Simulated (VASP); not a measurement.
# K2MgZnF6 (P1) in VASP: notebook

The runs below take K2MgZnF6 through single point, with PBEsol+D3(BJ), PBEsol.

Everything below comes from runs of VASP 6.6.1. Logs are shortened: lines on timing, memory, paths and dates and some standing lists are left out, and cuts for length are marked.

## (1) The cell of the first run

The typed cell holds 10 atoms: a = 8.020 Å, b = 4.010 Å, c = 4.010 Å, α = 90.00°, β = 90.00°, γ = 90.00°.

## (2) Single point, PBEsol+D3(BJ)

INCAR

```
ALGO = Normal ; EDIFF = 1E-6
ENCUT = 600 ; GGA = PS
GGA_COMPAT = F ; ISIF = 2
ISMEAR = -1 ; IVDW = 12
LASPH = T ; LCHARG = F
LREAL = F ; LWAVE = F
NBANDS = 48 ; NELM = 120
PREC = Accurate ; SIGMA = 0.05
```

KPOINTS

```
Automatic mesh
0
Gamma
  2 2 2
  0.5 0.5 0.5
```

POSCAR

```
K2MgZnF6
1.0
    8.0203580000      0.0000000000      0.0000000000
    0.0000000000      4.0101790000      0.0000000000
    0.0000000000      0.0000000000      4.0101790000
K Mg Zn F
2 1 1 6
Direct
    0.0004200000      0.9574760000      0.0370840000
    0.5140860000      0.0286830000      0.0247750000
    0.2216910000      0.4932990000      0.4846520000
    0.7444530000      0.5120430000      0.4686190000
    0.2381910000      0.4477240000      0.9805260000
    0.7530990000      0.4827970000      0.9986690000
    0.0065210000      0.5105380000      0.5191930000
    0.4965600000      0.4913830000      0.5136490000
    0.2514540000      0.9489690000      0.4709930000
    0.7324850000      0.9964700000      0.5106050000
```

Potentials or basis: VASP PAW PBE potentials, release 64 (K_sv, Mg, Zn, F).

Run with:

```console
cat potpaw_PBE.64/K_sv/POTCAR potpaw_PBE.64/Mg/POTCAR potpaw_PBE.64/Zn/POTCAR potpaw_PBE.64/F/POTCAR > POTCAR
mpirun -np 1 vasp_std > vasp.out
```

OUTCAR:

```text
EDIFF = 1E-6
   ENCUT = 600
   GGA = PS
   ISIF = 2
   ISMEAR = -1
   IVDW = 12
   LASPH = T
   LREAL = F
   NELM = 120
   PREC = Accurate
 IVDW          = 12

 ion  position               nearest neighbor table
   1  0.000  0.957  0.037-   7 2.64   9 2.66   7 2.74   5 2.75   6 2.75   5 2.80   3 3.14   4 3.22
                             3 3.31   3 3.39   3 3.56
   2  0.514  0.029  0.025-  10 2.62   6 2.65   8 2.70  10 2.71   8 2.77   9 2.78   5 2.78   4 3.22
                             4 3.30   3 3.52   3 3.68   3 3.70
   3  0.222  0.493  0.485-   7 1.73   9 1.84   5 2.00   5 2.03   9 2.20   8 2.21   1 3.14   1 3.31
                             1 3.39   2 3.52   1 3.56   2 3.68   2 3.70
   4  0.744  0.512  0.469-   6 1.89  10 1.95   8 2.00  10 2.08   7 2.11   6 2.13   2 3.22   1 3.22
                             2 3.30
   5  0.238  0.448  0.981-   3 2.00   3 2.03   1 2.75   2 2.78   1 2.80
   6  0.753  0.483  0.999-   4 1.89   4 2.13   2 2.65   1 2.75
   7  0.007  0.511  0.519-   3 1.73   4 2.11   1 2.64   1 2.74
   8  0.497  0.491  0.514-   4 2.00   3 2.21   2 2.70   2 2.77
   9  0.251  0.949  0.471-   3 1.84   3 2.20   1 2.66   2 2.78
  10  0.732  0.996  0.511-   4 1.95   4 2.08   2 2.62   2 2.71

  LATTYP: Found a simple tetragonal cell.
 ALAT       =     4.0101790000
 C/A-ratio  =     2.0000000000

  Lattice vectors:

 A1 = (   0.0000000000,   4.0101790000,   0.0000000000)
 A2 = (   0.0000000000,   0.0000000000,   4.0101790000)
 A3 = (   8.0203580000,   0.0000000000,   0.0000000000)

Analysis of symmetry for initial positions (statically):
=====================================================================
 Subroutine PRICEL returns:
 Original cell was already a primitive cell.

 Routine SETGRP: Setting up the symmetry group for a
 simple tetragonal supercell.

 Subroutine GETGRP returns: Found  1 space group operations
 (whereof  1 operations were pure point group operations)
 out of a pool of 16 trial point group operations.

The static configuration has the point symmetry C_1 .

Analysis of symmetry for dynamics (positions and initial velocities):
=====================================================================
 Subroutine PRICEL returns:
 Original cell was already a primitive cell.

 Routine SETGRP: Setting up the symmetry group for a
 simple tetragonal supercell.

 Subroutine GETGRP returns: Found  1 space group operations
 (whereof  1 operations were pure point group operations)
 out of a pool of 16 trial point group operations.

The dynamic configuration has the point symmetry C_1 .

 Subroutine INISYM returns: Found  1 space group operations
 (whereof  1 operations are pure point group operations),
 and found     1 'primitive' translations

----------------------------------------------------------------------------------------

                                     Primitive cell

  volume of cell :     128.9797

  direct lattice vectors                    reciprocal lattice vectors
     8.020358000  0.000000000  0.000000000     0.124682714  0.000000000  0.000000000
     0.000000000  4.010179000  0.000000000     0.000000000  0.249365427  0.000000000
     0.000000000  0.000000000  4.010179000     0.000000000  0.000000000  0.249365427

  length of vectors
     8.020358000  4.010179000  4.010179000     0.124682714  0.249365427  0.249365427

  position of ions in fractional coordinates (direct lattice)
     0.000420000  0.957476000  0.037084000
     0.514086000  0.028683000  0.024775000
     0.221691000  0.493299000  0.484652000
     0.744453000  0.512043000  0.468619000
     0.238191000  0.447724000  0.980526000
     0.753099000  0.482797000  0.998669000
     0.006521000  0.510538000  0.519193000
     0.496560000  0.491383000  0.513649000
     0.251454000  0.948969000  0.470993000
     0.732485000  0.996470000  0.510605000

  ion indices of the primitive-cell ions
   primitive index   ion index
                 1           1
                 2           2
                 3           3
                 4           4
                 5           5
                 6           6
                 7           7
                 8           8
                 9           9
                10          10

----------------------------------------------------------------------------------------

 KPOINTS: Automatic mesh

Automatic generation of k-mesh.
 Grid dimensions read from file:
 generate k-points for:    2    2    2

 Generating k-lattice:

  Cartesian coordinates                     Fractional coordinates (reciprocal lattice)
     0.062341357  0.000000000  0.000000000     0.500000000  0.000000000  0.000000000
     0.000000000  0.124682714  0.000000000     0.000000000  0.500000000  0.000000000
     0.000000000  0.000000000  0.124682714     0.000000000  0.000000000  0.500000000

  Length of vectors
     0.062341357  0.124682714  0.124682714

  Shift w.r.t. Gamma in fractional coordinates (k-lattice)
     0.500000000  0.500000000  0.500000000

 Subroutine IBZKPT returns following result:
 ===========================================

 Found      4 irreducible k-points:

 Following reciprocal coordinates:
            Coordinates               Weight
  0.250000  0.250000  0.250000      2.000000
  0.250000 -0.250000  0.250000      2.000000
  0.250000 -0.250000 -0.250000      2.000000
  0.250000  0.250000 -0.250000      2.000000
   k-points           NKPTS =      4   k-points in BZ     NKDIM =      4   number of bands    NBANDS=     48
   number of dos      NEDOS =    301   number of ions     NIONS =     10
   total plane-waves  NPLWV =  65536
   dimension x,y,z NGX =    64 NGY =   32 NGZ =   32
   dimension x,y,z NGXF=   128 NGYF=   64 NGZF=   64
   ions per type =               2   1   1   6
   NGX,Y,Z   is equivalent  to a cutoff of  13.27, 13.27, 13.27 a.u.
   NGXF,Y,Z  is equivalent  to a cutoff of  26.53, 26.53, 26.53 a.u.
 SYSTEM =  unknown system
   PREC   = accura    normal or accurate (medium, high low for compatibility)
   ISTART =      0    job   : 0-new  1-cont  2-samecut
   ICHARG =      2    charge: 1-file 2-atom 10-const
   ISPIN  =      1    spin polarized calculation?
   LNONCOLLINEAR =      F non collinear calculations
   LSORBIT =      F    spin-orbit coupling
   LASPH  =      T    aspherical Exc in radial PAW
   ENCUT  =  600.0 eV  44.10 Ry    6.64 a.u.  16.02  8.01  8.01*2*pi/ulx,y,z
   NELM   =    120;   NELMIN=  2; NELMDL= -5     # of ELM steps
   EDIFF  = 0.1E-05   stopping-criterion for ELM
   LREAL  =      F    real-space projection
   EDIFFG = 0.1E-04   stopping-criterion for IOM
   NSW    =      0    number of steps for IOM
   IBRION =     -1    ionic relax: 0-MD 1-quasi-New 2-CG
   NFREE  =      0    steps in history (QN), initial steepest desc. (CG)
   ISIF   =      2    stress and relaxation
   ISYM   =      2    0-nonsym 1-usesym 2-fastsym
   POTIM  = 0.5000    time-step for ionic-motion
   TEBEG  =    0.0;   TEEND  =   0.0 temperature during run
   PSTRESS=    0.0 pullay stress
   NELECT =      74.0000    total number of electrons
   NUPDOWN=      -1.0000    fix difference up-down
   EMIN   =  10.00;   EMAX   =-10.00  energy-range for DOS
   EFERMI =   0.00;   METHOD = LEGACY
   ISMEAR =    -1;   SIGMA  =   0.05  broadening in eV -4-tet -1-fermi 0-gaus
   EFERMI_NEDOS =   21; number of points for ismear=-14 and -15
   IALGO  =     38    algorithm
   IMIX   =      4    mixing-type and parameters
     AMIX     =   0.40;   BMIX     =  1.00
     AMIX_MAG =   1.60;   BMIX_MAG =  1.00
  volume/ion in A,a.u.               =      12.90        87.04
  Fermi-wavevector in a.u.,A,eV,Ry     =   1.360332  2.570655 25.177632  1.850504
  Thomas-Fermi vector in A             =   2.487003
   LORBIT       =      0    0 simple, 1 ext, 2 COOP (PROOUT), +10 PAW based schemes
   GGA     = PS    functional components
   LHFCALC =     F    Hartree Fock is set to
   AEXX    =    0.0000 exact exchange contribution
   IVDW    =    12    specifies the selected vdW correction
   LEPSILON=     F    determine dielectric tensor
   LRPA    =     F    only Hartree local field effects (RPA)
 non-spin polarized calculation
  energy-cutoff  :      600.00
  volume of cell :      128.98
 maximum number of plane-waves:      4312
 NGX is ok and might be reduce to    64

 number of electron      74.0000005 magnetization

 Free energy of the ion-electron system (eV)
  ---------------------------------------------------
  ext. energy  EPLUGINS =         0.00000000
  ---------------------------------------------------
  free energy    TOTEN  =       -45.72075171 eV

  energy without entropy =      -45.72075171  energy(sigma->0) =      -45.72075171

 E-fermi :  -0.3677     XC(G=0): -10.0520

 val. band max:       -1.5622681486   @ k =   0.2500  -0.2500   0.2500
 cond. band min:       5.5416994919   @ k =   0.2500   0.2500  -0.2500
 fundamental gap:      7.1039676405
 Fermi energy:        -0.3676790685

 k-point     1 :       0.2500    0.2500    0.2500
  band No.  band energies     occupation
      1     -27.7550      2.00000
      2     -27.0687      2.00000
      3     -22.4078      2.00000
      4     -22.1278      2.00000
      5     -21.8784      2.00000
      6     -21.3432      2.00000
[... 40 lines left out ...]
     47      10.4964      0.00000
     48      10.8242      0.00000

 k-point     2 :       0.2500   -0.2500    0.2500
  band No.  band energies     occupation
      1     -27.7549      2.00000
      2     -27.0687      2.00000
      3     -22.4085      2.00000
      4     -22.1283      2.00000
      5     -21.8778      2.00000
      6     -21.3440      2.00000
[... 40 lines left out ...]
     47      10.4375      0.00000
     48      10.6778      0.00000

 k-point     3 :       0.2500   -0.2500   -0.2500
  band No.  band energies     occupation
      1     -27.7550      2.00000
      2     -27.0687      2.00000
      3     -22.4078      2.00000
      4     -22.1278      2.00000
      5     -21.8785      2.00000
      6     -21.3430      2.00000
[... 40 lines left out ...]
     47      10.4573      0.00000
     48      10.8723      0.00000

 k-point     4 :       0.2500    0.2500   -0.2500
  band No.  band energies     occupation
      1     -27.7549      2.00000
      2     -27.0687      2.00000
      3     -22.4086      2.00000
      4     -22.1280      2.00000
      5     -21.8777      2.00000
      6     -21.3445      2.00000
[... 40 lines left out ...]
     47      10.5176      0.00000
     48      10.6772      0.00000

------------------------ aborting loop because EDIFF is reached ----------------------------------------

 Edisp (eV)   -1.45119

 E8    (eV) :    -0.9371

  FORCE on cell =-STRESS in cart. coord.  units (eV):
  Direction    XX          YY          ZZ          XY          YZ          ZX
  --------------------------------------------------------------------------------------
  -------------------------------------------------------------------------------------
  Total       3.23848     1.22104     0.28878     0.30405    -0.13562     0.04488
  in kB      40.22814    15.16766     3.58725     3.77684    -1.68462     0.55749
  external pressure =       19.66 kB  Pullay stress =        0.00 kB

 VOLUME and BASIS-vectors are now :
 -----------------------------------------------------------------------------
  energy-cutoff  :      600.00
  volume of cell :      128.98
      direct lattice vectors                 reciprocal lattice vectors
     8.020358000  0.000000000  0.000000000     0.124682714  0.000000000  0.000000000
     0.000000000  4.010179000  0.000000000     0.000000000  0.249365427  0.000000000
     0.000000000  0.000000000  4.010179000     0.000000000  0.000000000  0.249365427

 POSITION                                       TOTAL-FORCE (eV/Angst)
 -----------------------------------------------------------------------------------
      0.00337      3.83965      0.14871        -0.049819      0.316582     -0.440985
      4.12315      0.11502      0.09935        -0.590612     -0.244077     -0.302702
      1.77804      1.97822      1.94354         3.907105     -1.443710      0.027162
      5.97078      2.05338      1.87925        -0.245369     -0.504033      1.346435
      1.91038      1.79545      3.93208        -0.199647      0.074474      0.394472
      6.04012      1.93610      4.00484         0.297571      0.079368     -0.802198
      0.05230      2.04735      2.08206        -3.106459     -0.210798     -0.078506
      3.98259      1.97053      2.05982        -0.312032     -0.048024     -0.161247
      2.01675      3.80554      1.88877        -0.259967      1.609364      0.042429
      5.87479      3.99602      2.04762         0.559228      0.370855     -0.024859
 -----------------------------------------------------------------------------------
    total drift:                               -0.003260      0.003113     -0.000410

  FREE ENERGIE OF THE ION-ELECTRON SYSTEM (eV)
  ---------------------------------------------------
  free  energy   TOTEN  =       -47.1719379243 eV

  energy  without entropy=      -47.1719379242  energy(sigma->0) =      -47.17193792
```

Wall time 55 s (1 thread of Intel Xeon (Emerald Rapids), shared host); peak memory 0.27 GiB.

What came out:

* Free energy: -47.1719 eV
* Pressure: 2.0 GPa
* Largest force: 4.165 eV/Å
* Band gap on the k mesh: 7.10 eV
* Dispersion energy per atom: -0.145 eV

Forces in eV/Å, atoms in the order of the input:
```
K   -0.050  0.317 -0.441
K   -0.591 -0.244 -0.303
Mg   3.907 -1.444  0.027
Zn  -0.245 -0.504  1.346
F   -0.200  0.074  0.394
F    0.298  0.079 -0.802
F   -3.106 -0.211 -0.079
F   -0.312 -0.048 -0.161
F   -0.260  1.609  0.042
F    0.559  0.371 -0.025
```

Stress tensor (GPa, compression positive):
```
 4.02  0.38  0.06
 0.38  1.52 -0.17
 0.06 -0.17  0.36
```

Caveat: the k points lie up to 0.78 Å⁻¹ apart; the PAW data sets were made with another functional, which shifts forces and pressure a little; a shifted mesh leaves out Γ, where band edges can lie.

## (3) Single point, PBEsol

INCAR

```
  ALGO = Normal
  EDIFF = 1E-6
  ENCUT = 600
  GGA = PS
  GGA_COMPAT = False
  ISIF = 2
  ISMEAR = -1
  LASPH = True
  LCHARG = True
  LELF = True
  LREAL = False
  LVHAR = True
  LWAVE = False
  NBANDS = 48
  NELECT = 75.0
  NELM = 120
  PREC = Accurate
  SIGMA = 0.05
```

KPOINTS is that of step 2.

POSCAR is that of step 2.

Potentials or basis: VASP PAW PBE potentials, release 64 (K_sv, Mg, Zn, F).

Run with:

```console
cat potpaw_PBE.64/K_sv/POTCAR potpaw_PBE.64/Mg/POTCAR potpaw_PBE.64/Zn/POTCAR potpaw_PBE.64/F/POTCAR > POTCAR
mpirun -np 1 vasp_std > vasp.out
```

It took 48 s on 1 thread of Intel Xeon 8481C, shared host; peak memory 0.26 GiB.

It converged, with:

* Free energy: -39.9423 eV
* Largest force: 3.912 eV/Å

Forces on the atoms (eV/Å):
```
K   -0.474  0.272 -0.452
K   -0.128 -0.198 -0.299
Mg   3.646 -1.416  0.052
Zn   0.225 -0.511  1.303
F   -0.020  0.077  0.407
F    0.089 -0.053 -1.198
F   -1.379 -0.109  0.085
F   -1.885 -0.132 -0.062
F   -0.052  1.550  0.009
F   -0.021  0.519  0.156
```

Levels at points of the mesh, in eV from the Fermi level:
```csv
k point,band 35,band 36,band 37,band 38,band 39,band 40
"(0.25, 0.25, 0.25)",-7.78,-6.93,-6.63,0.00,1.17,2.37
```

Caveat: the k points lie up to 0.78 Å⁻¹ apart, too coarse for converged energies and pressures of a metal; the cell carries a net charge on a neutralising background, which shifts energy and pressure; the cell is charged against a uniform background, so pressure and absolute levels hang on convention; the PAW data sets were made with another functional, which shifts forces and pressure a little; an odd number of electrons without spin polarisation forces a metal; a magnetic or distorted state may lie lower.
